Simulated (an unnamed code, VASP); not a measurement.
One calculation of CoO, two programs

INCAR

```
SYSTEM = CoO
PREC     = Accurate       ! precision mode
ENCUT    = 600            ! plane-wave cutoff, eV
EDIFF    = 1E-6           ! SCF threshold, eV
ISMEAR   = 0              ! smearing method
SIGMA    = 0.1            ! smearing width, eV
LREAL    = .False.        ! projectors in reciprocal space
LASPH    = .True.         ! aspherical terms in the spheres
NELM     = 80             ! most SCF steps
ALGO     = Normal         ! electronic algorithm
ISIF     = 3              ! what is computed and relaxed
LWAVE    = .False.        ! write WAVECAR
LCHARG   = .False.        ! write CHGCAR
GGA      = PS             ! functional
IBRION   = 2              ! ionic algorithm
NSW      = 80             ! ionic steps
EDIFFG   = -0.01          ! ionic threshold
```

KPOINTS

```
Automatic mesh
0
Gamma
  18 18 18
  0 0 0
```

File POSCAR:

```
CoO
1.0
    1.5054695445      0.8691832468      2.4399269062
   -1.5054695445      0.8691832468      2.4399269062
    0.0000000000     -1.7383664936      2.4399269062
Co O
1 1
Direct
    0.0000000000      0.0000000000      0.0000000000
    0.5000000000      0.5000000000      0.5000000000
```

Input for the unnamed code:

```yaml
crystal:
  lattice:
    - [1.5054695445, 0.8691832468, 2.4399269062]
    - [-1.5054695445, 0.8691832468, 2.4399269062]
    - [0.0, -1.7383664936, 2.4399269062]
  atoms:
    - { symbol: Co, position: [0.0, 0.0, 0.0] }
    - { symbol: O, position: [0.5, 0.5, 0.5] }
basis:
  ecutwfc: 420
kpoints:
  mp_grid: { grid: [18, 18, 18] }
hamiltonian:
  xc: pbesol
scf:
  occupations: { method: gaussian, width: 0.1 }
  lower_state_search: "off"
output:
  forces: true
  stress: true
  eigenvalues: true
  write_density: true
  write_potential: true
  elf: true
  volumetric_format: npy
relax:
  adjacent_minimum: "off"
  f_tol: 0.01
  max_steps: 60
  cell: { stress_tol: 0.05 }
```

Alike in both runs: task relaxation of cell and atoms; functional PBEsol; k mesh 18 × 18 × 18; occupations gaussian, width 0.1 eV; no spin polarisation.

|  | VASP | unnamed code |
| --- | --- | --- |
| version | VASP 6.6.1 | unnamed code |
| potentials or method | VASP PAW PBE potentials, release 64 (Co, O) | scalar-relativistic, plane waves, PAW |
| plane-wave cutoff (eV) | 600 | 420 |
| valence electrons in the cell | 15 | 23 |

|  | VASP | unnamed code | unnamed code less VASP |
| --- | --- | --- | --- |
| gap on the k mesh at the Fermi level, each at its own relaxed structure (eV) | none | none | - |
| relaxed volume (Å³/atom) | 8.22 | 8.22 | +0.006 |
| relaxed length of the cell vector where the two differ most in proportion (Å) | 2.851 | 2.854 | +0.0029 |

VASP's potentials were made for PBE, not for PBEsol. A gap of «none» marks a metal or a gap that the smearing closes. VASP's potentials hold 15 valence electrons a cell and the unnamed code's 23, so a difference there can come from the potentials and not from the codes.

Cost of the runs:

|  | unnamed code | VASP |
| --- | --- | --- |
| wall time | 55 s | not given |
| run on | 1 thread | 1 core |
| processor | Intel Xeon 6975P-C (Granite Rapids) | Intel Xeon 6975P-C (Granite Rapids) |
| launch command | `dft run input.yaml --threads 1 --pin off --max-ram 2560MiB --backend cpu --events-out ev --progress --plain --runs-dir out` | `mpirun -np 1 vasp_std > vasp.out` |

Each time is that of a single run on a shared host, so it is rough. The unnamed code's time covers its whole relaxation, of 10 steps. The unnamed code was a development build. These times show the scale of the cost.
